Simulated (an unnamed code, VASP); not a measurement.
**Two plane-wave programs on Cu**

```
Cu
1.0
    -1.51313    1.51313    1.51313
     1.51313   -1.51313    1.51313
     1.51313    1.51313   -1.51313
Cu
1
Direct
  0.00000 0.00000 0.00000
```

Alike in both runs: task relaxation of cell and atoms; functional PBEsol; k mesh 10 × 10 × 10; occupations gaussian, width 0.1 eV; no spin polarisation.

|  | VASP | unnamed code |
| --- | --- | --- |
| version | VASP 6.6.1 | unnamed code |
| potentials or method | VASP PAW PBE potentials, release 64 (Cu), cutoff 600 eV | scalar-relativistic, plane waves, PAW |
| valence electrons in the cell | 11 | 19 |

|  | VASP | unnamed code | unnamed code less VASP |
| --- | --- | --- | --- |
| gap on the k mesh at the Fermi level, each at its own relaxed structure (eV) | none | none | - |
| relaxed volume (Å³/atom) | 11.40 | 11.35 | -0.050 |
| relaxed cell length with the largest relative difference (Å) | 2.455 | 2.452 | -0.0036 |

VASP's potentials were made for PBE, not for PBEsol. A gap of «none» marks a metal or a gap that the smearing closes. VASP's potentials hold 11 valence electrons a cell and the unnamed code's 19, so a difference there can come from the potentials and not from the codes.

Noted on VASP's run: the volume moved by over 15 %.

How long it took:

- unnamed code: 7.4 s of wall time on 1 thread of an Intel Xeon Platinum 8259CL (Skylake/Cascade Lake), started by `dft run input.yaml --threads 1 --pin off --max-ram 2560MiB --backend cpu --events-out ev --progress --plain --runs-dir out`.

Each run was timed once on a host shared with other jobs, which can slow it. The unnamed code's time covers its whole relaxation, of 6 steps. The unnamed code was a development build. These times show the scale of the cost.
